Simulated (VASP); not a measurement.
# PbF2 (P-3m1) in VASP: vibrations by perturbation theory with PBEsol

Aim: the vibrations by perturbation theory of PbF2 with PBEsol.

Program: VASP 6.6.1. These are calculated values, not measurements. Logs are shortened: lines on timing, memory, paths and dates and some standing lists are left out, and cuts for length are marked.

**1. The cell of the first run**

Symmetry: P-3m1, No. 164, trigonal system. The conventional cell has a = 3.914 Å, b = 3.914 Å, c = 4.641 Å, α = 90.00°, β = 90.00°, γ = 120.00°. Pb (site symmetry -3m) has 6 F at 2.47 Å within 3.3 Å. Within 3.3 Å of F (site symmetry 3m) lie 3 Pb at 2.47 Å and 3 F at 3.02 Å.

**2. Vibrations by perturbation theory, PBEsol**

INCAR reads:

```
SYSTEM = PbF2
ALGO = Normal ; EDIFF = 1E-8
ENCUT = 520 ; GGA = PS
IBRION = 8 ; ISIF = 2
ISMEAR = 0 ; LASPH = .True.
LCHARG = .False. ; LREAL = .False.
LWAVE = .False. ; NELM = 100
NSW = 1 ; PREC = Accurate
SIGMA = 0.05
```

KPOINTS reads:

```
k-points
0
Gamma
  8 8 6
  0 0 0
```

POSCAR reads:

```
PbF2
1.0
    3.9141950176      0.0000000000      0.0000000000
   -1.9570975088      3.3897923206      0.0000000000
    0.0000000000      0.0000000000      4.6411101203
Pb F
1 2
Direct
    0.0000000000      0.0000000000      0.0000000000
    0.3333333333      0.6666666667      0.2150514049
    0.6666666667      0.3333333333      0.7849485951
```

Potentials or basis: VASP PAW PBE potentials, release 64 (Pb_d, F).

Command:

```bash
cat potpaw_PBE.64/Pb_d/POTCAR potpaw_PBE.64/F/POTCAR > POTCAR
mpirun -np 1 vasp_std > vasp.out
```

OUTCAR:

```text
SYSTEM = PbF2
   EDIFF = 1E-8
   ENCUT = 520
   GGA = PS
   IBRION = 8
   ISIF = 2
   ISMEAR = 0
   LASPH = .True.
   LREAL = .False.
   NELM = 100
   NSW = 1
   PREC = Accurate

 ion  position               nearest neighbor table
   1  0.000  0.000  0.000-   2 2.47   3 2.47   2 2.47   3 2.47   3 2.47   2 2.47
   2  0.333  0.667  0.215-   1 2.47   1 2.47   1 2.47
   3  0.667  0.333  0.785-   1 2.47   1 2.47   1 2.47

  LATTYP: Found a hexagonal cell.
 ALAT       =     3.9141950176
 C/A-ratio  =     1.1857125410

  Lattice vectors:

 A1 = (   3.9141950176,   0.0000000000,   0.0000000000)
 A2 = (  -1.9570975088,   3.3897923206,   0.0000000000)
 A3 = (   0.0000000000,   0.0000000000,   4.6411101203)

Analysis of symmetry for initial positions (statically):
=====================================================================
 Subroutine PRICEL returns:
 Original cell was already a primitive cell.

 Routine SETGRP: Setting up the symmetry group for a
 hexagonal supercell.

 Subroutine GETGRP returns: Found 12 space group operations
 (whereof 12 operations were pure point group operations)
 out of a pool of 24 trial point group operations.

The static configuration has the point symmetry D_3d.

Analysis of symmetry for dynamics (positions and initial velocities):
=====================================================================
 Subroutine PRICEL returns:
 Original cell was already a primitive cell.

 Routine SETGRP: Setting up the symmetry group for a
 hexagonal supercell.

 Subroutine GETGRP returns: Found 12 space group operations
 (whereof 12 operations were pure point group operations)
 out of a pool of 24 trial point group operations.

The dynamic configuration has the point symmetry D_3d.

[... 680 lines left out ...]
    -1.957097509  3.389792321  0.000000000     0.000000000  0.295003323  0.000000000
     0.000000000  0.000000000  4.641110120     0.000000000  0.000000000  0.215465691

 POSITION                                       TOTAL-FORCE (eV/Angst)
 -----------------------------------------------------------------------------------
      0.00000      0.00000      0.00000        -0.000000      0.000000      0.000000
     -0.00000      2.25986      0.99808        -0.000000     -0.000000      0.006581
      1.95710      1.12993      3.64303         0.000000      0.000000     -0.006581
 -----------------------------------------------------------------------------------
    total drift:                               -0.000000      0.000000     -0.000000

  FREE ENERGIE OF THE ION-ELECTRON SYSTEM (eV)
  ---------------------------------------------------
  free  energy   TOTEN  =       -14.4504450370 eV

  energy  without entropy=      -14.4504450370  energy(sigma->0) =      -14.45044504

[... ionic steps 2 to 3 ...]

--------------------------------------- Ionic step        4  -------------------------------------------

------------------------ aborting loop because EDIFF is reached ----------------------------------------
[... 11 lines left out ...]
[... ionic steps 8 to 8 ...]

--------------------------------------- Ionic step        9  -------------------------------------------

 Free energy of the ion-electron system (eV)
  ---------------------------------------------------
  ---------------------------------------------------
  free energy    TOTEN  =        -0.54100457 eV

  energy without entropy =       -0.54100457

------------------------ aborting loop because EDIFF is reached ----------------------------------------

 INTERNAL STRAIN TENSOR  FOR ION    2  DIRECTION 3   (eV/Angst):
 -----------------------------------------------------------------------------
    -5.71142  0.00000 -0.00000
    -0.00000 -5.71142  0.00000
     0.00000 -0.00000 -3.78037

 INTERNAL STRAIN TENSOR FOR ION    3 for displacements in x,y,z  (eV/Angst):
          X           Y           Z          XY          YZ          ZX
  --------------------------------------------------------------------------------
  x     0.00000     0.00000     0.00000    -2.48974     0.00000     4.43236
  y    -2.48974     2.48974     0.00000     0.00000     3.74207     0.00000
  z     5.71142     5.71142     3.78037     0.00000     0.00000    -0.00000

 SECOND DERIVATIVES (NOT SYMMETRIZED)
 ------------------------------------
               1X          1Y          1Z          2X          2Y          2Z          3X          3Y          3Z
  1X    -1.240766    0.000000    0.000000    0.620383    0.000000    0.000000    0.620383    0.000000    0.000000
  1Y     0.000000   -1.240766    0.000000    0.000000    0.620383    0.000000    0.000000    0.620383    0.000000
  1Z     0.000000   -0.000000   -3.421992    0.000000   -0.000000    1.710996    0.000000    0.000000    1.710996
  2X     0.608135    0.000000    0.000000   -2.454061    0.000000    0.000000    1.845926    0.000000    0.000000
  2Y     0.000000    0.608135    0.000000    0.000000   -2.454061    0.000000    0.000000    1.845926    0.000000
  2Z    -0.000000    0.000000    1.717830    0.000000   -0.000000   -2.757060    0.000000    0.000000    1.039231
  3X     0.608135    0.000000    0.000000    1.845926    0.000000    0.000000   -2.454061    0.000000    0.000000
  3Y     0.000000    0.608135    0.000000    0.000000    1.845926    0.000000    0.000000   -2.454061    0.000000
  3Z    -0.000000    0.000000    1.717830    0.000000    0.000000    1.039231    0.000000   -0.000000   -2.757060

 Eigenvectors and eigenvalues of the dynamical matrix
 ----------------------------------------------------

   1 f  =    7.437558 THz    46.731556 2PiTHz  248.090236 cm-1    30.759255 meV
             X         Y         Z           dx          dy          dz
      0.000000  0.000000  0.000000    -0.000000   -0.000000   -0.000000
     -0.000000  2.259862  0.998077    -0.707107   -0.000020    0.000000
      1.957098  1.129931  3.643033     0.707107    0.000020    0.000000
[... 43 lines left out ...]
   9 f/i=    0.011071 THz     0.069560 2PiTHz    0.369285 cm-1     0.045785 meV
             X         Y         Z           dx          dy          dz
      0.000000  0.000000  0.000000    -0.917520    0.023614    0.000000
     -0.000000  2.259862  0.998077    -0.280620    0.007222    0.000000
      1.957098  1.129931  3.643033    -0.280620    0.007222    0.000000

--------------------------------------------------------------------------------------------------------

 ELASTIC MODULI CONTR FROM IONIC RELAXATION (kBar)
 Direction    XX          YY          ZZ          XY          YZ          ZX
 --------------------------------------------------------------------------------
 XX        -522.1425   -372.1138   -295.9528      0.0000    112.7461     -0.0000
 YY        -372.1138   -522.1425   -295.9528      0.0000   -112.7461     -0.0000
 ZZ        -295.9528   -295.9528   -195.8903      0.0000     -0.0000     -0.0000
 XY           0.0000      0.0000      0.0000    -75.0143     -0.0000    133.5442
 YZ         112.7461   -112.7461     -0.0000     -0.0000   -169.4567      0.0000
 ZX          -0.0000     -0.0000     -0.0000    133.5442      0.0000   -237.7419
 --------------------------------------------------------------------------------
```

OSZICAR:

```text
N       E                     dE             d eps       ncg     rms          rms(c)
DAV:   1     0.298308096036E+03    0.29831E+03   -0.14786E+04  1812   0.169E+03
DAV:   2     0.139237136997E+02   -0.28438E+03   -0.27503E+03  2032   0.438E+02
DAV:   3    -0.154324793723E+02   -0.29356E+02   -0.29094E+02  2156   0.154E+02
DAV:   4    -0.162759919402E+02   -0.84351E+00   -0.84262E+00  2010   0.284E+01
[... 84 lines left out ...]
RMM:  13    -0.541004538276E+00   -0.21100E-06    0.28002E-10  2909   0.183E-04    0.148E-05
RMM:  14    -0.541004593089E+00   -0.54813E-07    0.24922E-09  2819   0.963E-05    0.243E-06
RMM:  15    -0.541004568578E+00    0.24511E-07    0.24991E-09  3075   0.445E-05    0.158E-06
RMM:  16    -0.541004569988E+00   -0.14097E-08    0.32325E-09  2825   0.250E-05    0.762E-07
 Linear response finished
```

Run time: 5.8 min. Hardware: 1 thread of Intel Xeon 6975P-C (Granite Rapids), shared host; peak memory 0.63 GiB.

What came out:

```
Highest phonon frequency at Γ, LO-TO splitting left out : 248 cm⁻¹
```

Phonon frequencies in cm⁻¹ (negative: imaginary):
```csv
q point,frequencies
"(0.000, 0.000, 0.000)",0 0 0 102 102 171 233 248 248
```

Caveat: spin-orbit coupling is left out, which moves the levels of the heavy elements.
